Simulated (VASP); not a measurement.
Input of a VASP 6.6.1 run:

File INCAR:

```
SYSTEM = Ca
PREC = Accurate ; ENCUT = 400
EDIFF = 1E-6 ; ISMEAR = -1
SIGMA = 0.05 ; LREAL = .False.
LASPH = .True. ; NELM = 120
ALGO = Normal ; ISIF = 2
LWAVE = .False. ; LCHARG = .False.
GGA = PS ; NBANDS = 44
GGA_COMPAT = .False.
```

File KPOINTS:

```
regular mesh
0
Gamma
  2 2 2
  0 0 0
```

POSCAR

```
Ca
1.0
    5.2300000000      0.0000000000      0.0000000000
    0.0000000000      5.2300000000      0.0000000000
    0.0000000000      0.0000000000      5.2300000000
Ca
7
Direct
    0.0515632887     -0.0132187380      0.1488210325
   -0.1314374761      0.5331164436     -0.0100332696
    0.0504520076      0.3753992352      0.5363330784
    0.5481250478      0.0426130019     -0.0132724665
    0.5605240918      0.0058896750      0.5199170172
    0.3747942639      0.5174634799      0.0043248566
    0.5459787763      0.5387370937      0.4805766730
```

Potentials or basis: VASP PAW PBE potentials, release 64 (Ca_sv).

Launch:

```console
$ cat potpaw_PBE.64/Ca_sv/POTCAR > POTCAR
$ mpirun -np 1 vasp_std > vasp.out
```

**Question.** Estimate the largest force.

**Answer.** 0.054 eV/Å.

**Question.** What does it give for the band gap on the k mesh?

**Answer.** Zero (bands 35 and 36 overlap by 0.66 eV).

**Question.** Predict the pressure.

**Answer.** 29.7 GPa.

Stress tensor (GPa, compression positive):
```
32.19  0.42 -0.35
 0.42 28.45  3.62
-0.35  3.62 28.45
```

Caveat: the k points lie up to 0.60 Å⁻¹ apart, too coarse for converged energies and pressures of a metal; the PAW data sets were made with another functional, which shifts forces and pressure a little.

Run time: the PBEsol single point behind this (7 atoms in its input) took 38 s of wall time on one MPI rank of Intel Xeon 8481C. The host was shared, so the time is rough.
